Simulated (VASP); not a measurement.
TePd, 4 atoms in the cell. The structure is trigonal, space group P3m1 (No. 156). The conventional cell has a = 4.152 Å, b = 4.152 Å, c = 5.672 Å, α = 90.00°, β = 90.00°, γ = 120.00°. Within 3.8 Å of Te (site symmetry 3m) lie 6 Pd at 2.79 Å and 6 Te at 3.71 Å. Te (site symmetry 3m) has 6 Pd at 2.78 to 2.79 Å and 6 Te at 3.71 Å within 3.8 Å. Pd (site symmetry 3m) has 6 Te at 2.78 to 2.79 Å and 2 Pd at 2.83 to 2.85 Å within 3.7 Å. Pd (site symmetry 3m) has 6 Te at 2.79 Å and 2 Pd at 2.83 to 2.85 Å within 3.7 Å. 

```yaml
Program: VASP 6.6.1
Task: single point
Functional: LDA
Potentials_or_basis: VASP PAW LDA potentials, release 64 (Te, Pd)
Cutoff: 500 eV
k_mesh: 7 × 7 × 5
Occupations: fermi-dirac, width 0.1 eV
Spin: no spin polarisation
Dipole_correction: no
Further_INCAR_settings: ALGO = Normal; EDIFF = 1e-06; NBANDS = 24
```

Potentials or basis: VASP PAW LDA potentials, release 64 (Te, Pd).

Run with:

```sh
$ cat potpaw_LDA.64/Te/POTCAR potpaw_LDA.64/Pd/POTCAR > POTCAR
$ mpirun -np 1 vasp_std > vasp.out
```

Hardware: 1 thread of AMD EPYC 7R43 64-Core Processor (Zen 3), on a shared host.

Q: Estimate the wall time of this run.

A: Wall time 49 s on 1 thread of AMD EPYC 7R43 64-Core Processor (Zen 3), on a shared host, peak memory 0.16 GiB. Counts: scf iterations 16, k points 32.
